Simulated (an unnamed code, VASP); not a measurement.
## Te2Mo in VASP and in the unnamed code

File INCAR:

```
PREC = Accurate ; ENCUT = 500
EDIFF = 1E-6 ; ISMEAR = 0
SIGMA = 0.05 ; LREAL = F
LASPH = T ; NELM = 200
ALGO = Normal ; ISIF = 2
LWAVE = F ; LCHARG = T
ISPIN = 2 ; MAGMOM = 0 0 0 0 2 2
LORBIT = 11 ; LMAXMIX = 4
GGA = PE ; LELF = T
LVHAR = T ; NBANDS = 39
GGA_COMPAT = F
```

KPOINTS

```
Automatic mesh
0
Gamma
  8 8 2
```

The input POSCAR:

```
Te2Mo
1.0
    3.5181997386      0.0000000000      0.0000000000
   -1.7590998693      3.0468503491      0.0000000000
    0.0000000000      0.0000000000     13.9735999514
Te Mo
4 2
Direct
    0.3333333333      0.6666666667      0.6210000000
    0.6666666667      0.3333333333      0.1210000000
    0.3333333333      0.6666666667      0.8790000000
    0.6666666667      0.3333333333      0.3790000000
    0.3333333333      0.6666666667      0.2500000000
    0.6666666667      0.3333333333      0.7500000000
```

Input for the unnamed code:

```yaml
crystal:
  lattice:
    - [3.5181997386, 0.0, 0.0]
    - [-1.7590998693, 3.0468503491, 0.0]
    - [0.0, 0.0, 13.9735999514]
  atoms:
    - { symbol: Te, position: [0.3333333333, 0.6666666667, 0.621] }
    - { symbol: Te, position: [0.6666666667, 0.3333333333, 0.121] }
    - { symbol: Te, position: [0.3333333333, 0.6666666667, 0.879] }
    - { symbol: Te, position: [0.6666666667, 0.3333333333, 0.379] }
    - { symbol: Mo, position: [0.3333333333, 0.6666666667, 0.25], spin: 2.0 }
    - { symbol: Mo, position: [0.6666666667, 0.3333333333, 0.75], spin: 2.0 }
basis:
  ecutwfc: 420
  ecutrho_ratio: 4
kpoints:
  mp_grid: { grid: [8, 8, 2] }
hamiltonian:
  xc: pbe
scf:
  occupations: { method: gaussian, width: 0.05 }
output:
  forces: true
  stress: true
  eigenvalues: true
  populations: true
magnetization:
  spin_polarized: true
```

Alike in both runs: task single point; functional PBE; k mesh 8 × 8 × 2; occupations gaussian, width 0.05 eV; collinear spin.

|  | VASP | unnamed code |
| --- | --- | --- |
| version | VASP 6.6.1 | unnamed code |
| potentials or method | VASP PAW PBE potentials, release 64 (Te, Mo_sv) | scalar-relativistic, plane waves, PAW |
| plane-wave cutoff (eV) | 500 | 420 |
| valence electrons in the cell | 52 | 92 |

The unnamed code gave:

```
gap on the k mesh at the Fermi level (eV)                     : 0.80
least direct gap on the mesh (eV)                             : 1.21
pressure (GPa)                                                : 2.9
traceless stress, the component that is largest in VASP (GPa) : 0.45
rms of the force components (eV/Å)                            : 0.082
net moment per atom (μB)                                      : 0.00
```

Problem. Estimate VASP's values.

Solution. gap on the k mesh at the Fermi level (eV): 0.80; least direct gap on the mesh (eV): 1.21; pressure (GPa): 3.0; traceless stress, the component that is largest in VASP (GPa): 0.51; rms of the force components (eV/Å): 0.089; net moment per atom (μB): 0.00.

Atom by atom the forces differ by 0.007 eV/Å (rms over components). VASP's potentials hold 52 valence electrons a cell and the unnamed code's 92, so a difference there can come from the potentials and not from the codes. The unnamed code's warnings: seeded moment not kept.

Neither program's run includes spin-orbit coupling.

Run times:

|  | VASP | unnamed code |
| --- | --- | --- |
| wall time | not given | 8 s |
| run on | 1 core | 4 threads |
| processor | virtual AMD Turin | Arm Neoverse V1 |
| launch command | `mpirun -np 1 vasp_std > vasp.out` | `dft run input.yaml --threads 4 --pin off --max-ram 8192MiB --backend cpu --events-out ev --progress --plain --runs-dir out` |

Each run was timed once on a shared host, so it is rough. A run may also have computed things that aren't shown. The unnamed code was a development build.
